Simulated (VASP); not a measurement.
A run of VASP 6.6.1 is set up as follows.

INCAR

```
SYSTEM = GaN
PREC     = Accurate       ! precision mode
ENCUT    = 520            ! plane-wave cutoff, eV
EDIFF    = 1E-6           ! SCF threshold, eV
ISMEAR   = 0              ! smearing method
SIGMA    = 0.03           ! smearing width, eV
LREAL    = .FALSE.        ! projectors in reciprocal space
LASPH    = .TRUE.         ! aspherical terms in the spheres
NELM     = 120            ! most SCF steps
ALGO     = Normal         ! electronic algorithm
ISIF     = 2              ! what is computed and relaxed
LWAVE    = .FALSE.        ! write WAVECAR
LCHARG   = .FALSE.        ! write CHGCAR
LDIPOL   = .TRUE.       
IDIPOL   = 3            
DIPOL    = 0.5 0.5 0.294
GGA      = PS             ! functional
NBANDS   = 16             ! bands
GGA_COMPAT= .FALSE.      
NELMDL   = -8
```

KPOINTS

```
Automatic mesh
0
G
  12 12 1
  0 0 0
```

File POSCAR:

```
GaN
1.0
    3.1823505439      0.0000000000      0.0000000000
   -1.5911752720      2.7559964148      0.0000000000
    0.0000000000      0.0000000000     23.8000000000
Ga N
1 1
Direct
    0.3333333333      0.6666666667      0.2941176471
    0.6666666667      0.3333333333      0.2941176471
```

Potentials or basis: VASP PAW PBE potentials, release 64 (Ga_d, N).

Run with:

```console
$ cat potpaw_PBE.64/Ga_d/POTCAR potpaw_PBE.64/N/POTCAR > POTCAR
$ mpirun -np 1 vasp_std > vasp.out
```

(1) What does it give for the band gap on the k mesh?

Answers

(1) 2.34 eV (least direct gap 2.59 eV).

The PBEsol single point behind this (2 atoms in its input) took 1.8 min on one MPI rank of AMD EPYC 7R43 (Zen 3). The host was shared, so the time is rough.
